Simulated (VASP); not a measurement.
Crystal: SnH2.

```xyz
9
Lattice="0.0000 4.3002 4.3002 4.3002 0.0000 4.3002 4.3002 4.3002 0.0000" Properties=species:S:1:pos:R:3 pbc="T T T"
Sn    0.0000    0.0000    0.0000
Sn    6.4502    6.4502    6.4502
Sn    2.1501    2.1501    2.1501
H     0.0000    2.1501    2.1501
H     2.1501    0.0000    2.1501
H     2.1501    2.1501    0.0000
H     4.3002    2.1501    2.1501
H     2.1501    4.3002    2.1501
H     2.1501    2.1501    4.3002
```

```yaml
Program: VASP 6.6.1
Task: relaxation of cell and atoms
Functional: PBE
Potentials_or_basis: VASP PAW PBE potentials, release 64 (Sn_d, H)
Cutoff: 600 eV
k_mesh: 4 × 4 × 4
Occupations: gaussian, width 0.1 eV
Spin: no spin polarisation
```

At the start: pressure -4.5 GPa; volume 17.67 Å³/atom.

Q: How do energy, volume and symmetry change on relaxing?

A: Over 3 steps the energy falls by 35.9 meV/atom and the volume is 15.48 Å³/atom (-12.4 %); space group Fm-3m (No. 225, to 0.1 Å) before and after.

Step by step:
```csv
step,energy change (eV),largest force (eV/Å),pressure (GPa),volume (Å³)
1,0.0000,0.0000,-4.45,159.03
2,-0.2436,0.0000,-2.49,147.99
3,-0.3227,0.0000,-0.31,139.31
```

Final structure:
```cif
data_structure
_symmetry_space_group_name_H-M 'P 1'
_symmetry_Int_Tables_number 1
_cell_length_a 5.8188
_cell_length_b 5.8188
_cell_length_c 5.8188
_cell_angle_alpha 60.000
_cell_angle_beta 60.000
_cell_angle_gamma 60.000
_cell_volume 139.31
loop_
_atom_site_label
_atom_site_type_symbol
_atom_site_fract_x
_atom_site_fract_y
_atom_site_fract_z
_atom_site_occupancy
Sn1 Sn 0.00000 0.00000 0.00000 1
Sn2 Sn 0.75000 0.75000 0.75000 1
Sn3 Sn 0.25000 0.25000 0.25000 1
H1 H 0.50000 0.00000 0.00000 1
H2 H 0.00000 0.50000 0.00000 1
H3 H 0.00000 0.00000 0.50000 1
H4 H 0.00000 0.50000 0.50000 1
H5 H 0.50000 0.00000 0.50000 1
H6 H 0.50000 0.50000 0.00000 1
```

Timing: the PBE cell relaxation behind this (9 atoms in its input) took 2.2 min of wall time on one MPI rank of AMD EPYC 7R13 (Zen 3). Launch command: `mpirun -np 1 vasp_std > vasp.out`. The host was shared, so the time is rough.
